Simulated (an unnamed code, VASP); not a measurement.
One calculation of TeWS4, two programs

```
Te W S
1.0
     7.71243    0.00000    0.00000
    -3.85622    6.67916    0.00000
     0.00000    0.00000    2.89630
Te W S
1 1 4
Cartesian
  3.8562 2.2264 0.0000
  0.0000 0.0000 0.0000
  0.0000 4.4528 0.0000
  2.2325 5.7417 1.4481
  -2.2325 5.7417 1.4481
  0.0000 1.8750 1.4481
```

Alike in both runs: task relaxation of cell and atoms; functional PBE; k mesh 6 × 6 × 14; occupations gaussian, width 0.1 eV; no spin polarisation.

|  | VASP | unnamed code |
| --- | --- | --- |
| version | VASP 6.6.1 | unnamed code |
| potentials or method | VASP PAW PBE potentials, release 64 (Te, W_sv, S) | scalar-relativistic, plane waves, PAW |
| plane-wave cutoff (eV) | 500 | 420 |
| valence electrons in the cell | 44 | 54 |

The unnamed code gave:

```
gap on the k mesh at the Fermi level, each at its own relaxed structure (eV)  : none
relaxed volume (Å³/atom)                                                      : 24.94
relaxed length of the cell vector where the two differ most in proportion (Å) : 7.722
```

Question: Estimate VASP's values.

Answer: gap on the k mesh at the Fermi level, each at its own relaxed structure (eV): none; relaxed volume (Å³/atom): 24.91; relaxed length of the cell vector where the two differ most in proportion (Å): 7.717.

A gap of «none» marks a metal or a gap that the smearing closes. VASP's potentials hold 44 valence electrons a cell and the unnamed code's 54, so a difference there can come from the potentials and not from the codes.

Neither program's run includes spin-orbit coupling.

Time and hardware:

- unnamed code: 93 s of wall time on 1 thread of an Intel Xeon at 2.7 GHz, started by `dft run input.yaml --threads 1 --pin off --max-ram 2560MiB --backend cpu --events-out ev --progress --plain --runs-dir out`.

Each run was timed once on a host shared with other jobs, which can slow it. The unnamed code's time covers its whole relaxation, of 4 steps. The unnamed code was a development build. These times show the scale of the cost.
